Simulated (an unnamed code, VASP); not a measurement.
## Au in VASP and in the unnamed code

```
CELL_PARAMETERS angstrom
3.21304 0.00000 0.00000
-1.60652 2.78258 0.00000
0.00000 0.00000 8.75097
ATOMIC_POSITIONS crystal
Au 0.00000 0.00000 0.25000
Au 0.00000 0.00000 0.75000
Au 0.33333 0.66667 0.75000
Au 0.66667 0.33333 0.25000
```

Alike in both runs: task relaxation of cell and atoms; functional PBE; k mesh 6 × 6 × 2; occupations gaussian, width 0.1 eV; no spin polarisation.

|  | VASP | unnamed code |
| --- | --- | --- |
| version | VASP 6.6.1 | unnamed code |
| potentials or method | VASP PAW PBE potentials, release 64 (Au_sv_GW) | scalar-relativistic, plane waves, PAW |
| plane-wave cutoff (eV) | 540 | 420 |
| valence electrons in the cell | 76 | 76 |

The unnamed code gave:

| Property | Result |
| --- | --- |
| gap on the k mesh at the Fermi level, each at its own relaxed structure (eV) | none |
| relaxed volume (Å³/atom) | 24.17 |
| relaxed length of the cell vector where the two differ most in proportion (Å) | 4.639 |

Problem. Estimate VASP's values.

Solution. gap on the k mesh at the Fermi level, each at its own relaxed structure (eV): none; relaxed volume (Å³/atom): 22.36; relaxed length of the cell vector where the two differ most in proportion (Å): 4.454.

A gap of «none» marks a metal or a gap that the smearing closes. One of these differences is far larger than is usual between the two programs; its cause wasn't traced.

The k mesh is coarse, so the values compare programs but aren't converged. Spin-orbit coupling is off throughout.
